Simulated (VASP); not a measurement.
## Li2SbMo3: relaxation of cell and atoms with PBE

Crystal: Li2SbMo3.

```
CELL_PARAMETERS angstrom
3.63052 0.00000 0.00000
0.00000 3.63052 0.00000
0.00000 0.00000 10.73726
ATOMIC_POSITIONS crystal
Li 0.50000 0.50000 0.26655
Li 0.50000 0.50000 0.73345
Sb 0.50000 0.50000 0.00000
Mo 0.00000 0.50000 0.50000
Mo 0.50000 0.00000 0.50000
Mo 0.00000 0.00000 0.00000
```

The cell was generated, and may not be a known phase.

```
Program                : VASP 6.6.1
Task                   : relaxation of cell and atoms
Functional             : PBE
Potentials or basis    : VASP PAW PBE potentials, release 64 (Li_sv, Sb, Mo_sv)
Cutoff                 : 600 eV
k mesh                 : 6 × 6 × 2
Occupations            : gaussian, width 0.1 eV
Spin                   : no spin polarisation
Dipole correction      : no
Further INCAR settings : ALGO = Fast; EDIFF = 1e-06; IBRION = 2; EDIFFG = -0.04; NSW = 90; ISIF = 3
```

```yaml
Relaxed_volume: 23.19 Å³/atom
Relaxed_cell: a = 3.620 Å, b = 3.620 Å, c = 10.619 Å, α = 90.00°, β = 90.00°, γ = 90.00°
Space_group_after_relaxing_to_0.1_Å: P4/mmm (No. 123)
Energy_gained_by_relaxing: 1.0 meV/atom
Ionic_steps: 6
Pressure_after_relaxing: 0.1 GPa
Largest_force_after_relaxing: 0.030 eV/Å
Band_gap_on_the_k_mesh: zero (an odd number of electrons rules out a gap without spin polarisation)
```

Forces in eV/Å, atoms in the order of the input:
```
Li   0.000  0.000  0.030
Li   0.000  0.000 -0.030
Sb   0.000  0.000  0.000
Mo   0.000  0.000  0.000
Mo   0.000  0.000  0.000
Mo   0.000  0.000  0.000
```

The path:
```csv
step,energy change (eV),largest force (eV/Å),pressure (GPa),volume (Å³)
1,0.0000,0.0810,-0.77,141.52
2,-0.0010,0.0565,0.68,139.22
3,-0.0036,0.0672,-0.01,140.25
4,-0.0036,0.0677,-0.03,140.29
5,-0.0049,0.0569,0.01,139.93
6,-0.0060,0.0303,0.09,139.16
```

Final structure:
```
CELL_PARAMETERS angstrom
3.61998 0.00000 0.00000
0.00000 3.61998 0.00000
0.00000 0.00000 10.61945
ATOMIC_POSITIONS crystal
Li 0.50000 0.50000 0.26775
Li 0.50000 0.50000 0.73225
Sb 0.50000 0.50000 0.00000
Mo 0.00000 0.50000 0.50000
Mo 0.50000 0.00000 0.50000
Mo 0.00000 0.00000 0.00000
```

Levels at points of the mesh, in eV from the Fermi level:
```csv
k point,band 24,band 25,band 26,band 27,band 28,band 29,band 30,band 31
"(0.00, 0.00, 0.00)",-0.86,-0.78,-0.66,-0.05,-0.05,0.52,0.52,1.69
"(0.50, 0.00, 0.00)",-0.43,-0.23,-0.21,0.00,0.07,0.16,0.35,0.38
"(0.50, 0.50, 0.00)",-1.17,-0.08,-0.08,0.17,0.57,1.20,1.20,1.50
"(0.00, 0.00, 0.50)",-1.43,-0.78,-0.05,-0.05,-0.05,0.52,0.52,1.69
"(0.50, 0.00, 0.50)",-0.40,-0.29,-0.23,-0.21,0.07,0.16,0.31,0.35
"(0.50, 0.50, 0.50)",-1.17,-0.03,-0.03,0.20,0.57,1.20,1.20,1.50
```

Wall time 25 min on 1 thread of AMD EPYC 9755 128-Core Processor (shared host), peak memory 0.34 GiB.

Caveat: the cutoff is under 1.25 times the usual one of these potentials, so pressure, stress and relaxed cells hold a basis-set (Pulay) error; spin-orbit coupling is left out, which moves the levels of the heavy elements.
